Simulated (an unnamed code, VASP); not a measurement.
One calculation of Mg2CdS3, two programs

```
Mg Cd S
1.0
     3.76405    0.00000    0.00000
    -1.88202    3.25976    0.00000
     0.00000    0.00000    9.23287
Mg Cd S
2 1 3
Direct
  0.66667 0.33333 0.83793
  0.33333 0.66667 0.16207
  0.00000 0.00000 0.50000
  0.33333 0.66667 0.67790
  0.66667 0.33333 0.32210
  0.00000 0.00000 0.00000
```

Alike in both runs: functional PBE; k mesh 12 × 12 × 4; occupations gaussian, width 0.02 eV; no spin polarisation.

The unnamed code relaxed the structure, and its values are those at the end. VASP's run is a single point on that final structure, the one shown.

```csv
,VASP,unnamed code
version,VASP 6.6.1,unnamed code
potentials or method,"VASP PAW PBE potentials, release 64 (Mg, Cd, S)","scalar-relativistic, plane waves, PAW"
plane-wave cutoff (eV),520,420
valence electrons in the cell,34,58
```

|  | VASP | unnamed code | unnamed code less VASP |
| --- | --- | --- | --- |
| gap on the k mesh at the Fermi level (eV) | 1.68 | 1.69 | +0.012 |
| least direct gap on the mesh (eV) | 2.29 | 2.30 | +0.010 |
| pressure (GPa) | 0.0 | 0.0 | +0.03 |
| rms of the force components (eV/Å) | 0.017 | 0.000 | -0.0167 |

VASP's potentials hold 34 valence electrons a cell and the unnamed code's 58, so a difference there can come from the potentials and not from the codes.

Cost of the runs:

|  | unnamed code | VASP |
| --- | --- | --- |
| wall time | 119 s | not given |
| run on | 1 thread | 1 core |
| processor | Intel Xeon at 2.5 GHz (Skylake/Cascade Lake) | virtual AMD Turin |
| launch command | `dft run input.yaml --threads 1 --pin off --max-ram 2560MiB --backend cpu --events-out ev --progress --plain --runs-dir out` | `mpirun -np 1 vasp_std > vasp.out` |

Each time is that of a single run on a shared host, so it is rough. The unnamed code's time covers its whole relaxation, of 4 steps. The unnamed code was a development build. These times show the scale of the cost.
